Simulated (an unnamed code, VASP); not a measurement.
## One calculation of SnO2, two programs

File INCAR:

```
SYSTEM = SnO2
PREC = Accurate
ENCUT = 600
EDIFF = 1E-7
ISMEAR = -1
SIGMA = 0.05
LREAL = .False.
LASPH = .True.
NELM = 60
ALGO = Normal
ISIF = 3
LWAVE = .False.
LCHARG = .False.
GGA = PE
IBRION = 2
NSW = 80
EDIFFG = -0.005
```

Contents of KPOINTS:

```
Automatic mesh
0
Gamma
  7 5 4
  0 0 0
```

File POSCAR:

```
SnO2
1.0
    3.0232700000      0.0000000000      0.0000000000
    0.0000000000      4.9646800000      0.0000000000
    0.0000000000      0.0000000000      5.9769600000
Sn O
1 2
Direct
    0.5000000000      0.5000000000      0.0000000000
    0.0000000000      0.5000000000      0.7757200000
    0.0000000000      0.5000000000      0.2242800000
```

input.yaml

```yaml
crystal:
  lattice:
    - [3.02327, 0.0, 0.0]
    - [0.0, 4.96468, 0.0]
    - [0.0, 0.0, 5.97696]
  atoms:
    - { symbol: Sn, position: [0.5, 0.5, 0.0] }
    - { symbol: O, position: [0.0, 0.5, 0.77572] }
    - { symbol: O, position: [0.0, 0.5, 0.22428] }
kpoints:
  mp_grid: { grid: [7, 5, 4] }
scf:
  occupations: { method: fermi_dirac, width: 0.05 }
hamiltonian:
  xc: pbe
  pseudopotentials: { kind: all_electron, lapw: { basis_error: 0.002 } }
output:
  forces: true
  stress: true
relax:
  f_tol: 0.005
  max_steps: 60
  cell: {}
```

Alike in both runs: task relaxation of cell and atoms; functional PBE; k mesh 7 × 5 × 4; occupations fermi-dirac, width 0.05 eV; no spin polarisation.

|  | VASP | unnamed code |
| --- | --- | --- |
| version | VASP 6.6.1 | unnamed code |
| potentials or method | VASP PAW PBE potentials, release 64 (Sn_d, O), cutoff 600 eV | all-electron LAPW, scalar-relativistic |

VASP gave:

- gap on the k mesh at the Fermi level, each at its own relaxed structure (eV): 1.66
- relaxed volume (Å³/atom): 37.46
- relaxed cell length with the largest relative difference (Å): 5.714

**Question.** Which values does the unnamed code return?

**Answer.** gap on the k mesh at the Fermi level, each at its own relaxed structure (eV): 2.19; relaxed volume (Å³/atom): 166.82; relaxed cell length with the largest relative difference (Å): 12.454.

One of these differences is far larger than is usual between the two programs; its cause wasn't traced. The unnamed code ran all-electron here, and VASP with PAW potentials.

Noted on VASP's run: the volume moved by over 15 %. Noted on the unnamed code's run: the volume moved by over 15 %.

How long it took:

- unnamed code: 25 min of wall time on 2 threads of an AMD EPYC 7R43 (Zen 3), started by `dft run input.yaml --threads 2 --pin off --max-ram 6144MiB --backend cpu --events-out ev --progress --plain --runs-dir out`.

Each run was timed once on a host shared with other jobs, which can slow it. The unnamed code's time covers its whole relaxation, of 37 steps. The unnamed code was a development build.
